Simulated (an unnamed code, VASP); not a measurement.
**One calculation of CsCl, two programs**

```
Cs Cl
1.0
     0.00000    3.43289    3.43289
     3.43289    0.00000    3.43289
     3.43289    3.43289    0.00000
Cs Cl
1 1
Direct
  0.00000 0.00000 0.00000
  0.50000 0.50000 0.50000
```

Alike in both runs: task single point; functional PBE; k mesh 6 × 6 × 6; occupations gaussian, width 0.02 eV; no spin polarisation.

|  | VASP | unnamed code |
| --- | --- | --- |
| version | VASP 6.6.1 | unnamed code |
| potentials or method | VASP PAW PBE potentials, release 64 (Cs_sv, Cl) | scalar-relativistic, plane waves, PAW |
| plane-wave cutoff (eV) | 500 | 420 |
| valence electrons in the cell | 16 | 16 |

The unnamed code gave:

- gap on the k mesh at the Fermi level (eV): 5.07
- least direct gap on the mesh (eV): 5.14
- pressure (GPa): 1.4

Q: What did VASP give for the same quantities?

A: gap on the k mesh at the Fermi level (eV): 5.06; least direct gap on the mesh (eV): 5.13; pressure (GPa): 1.4.

The functional is the same, so the differences come from potentials, cutoffs and numerics.

Neither program's run includes spin-orbit coupling.

Time and hardware:

- unnamed code: 3.7 s of wall time on 1 thread (processor not recorded), started by `dft run input.yaml --threads 1 --pin off --max-ram 1331MiB --backend cpu --events-out ev --progress --plain --runs-dir out`.

Each time is that of a single run on a shared host, so it is rough. A time includes anything else that the run computed. The unnamed code was a development build.
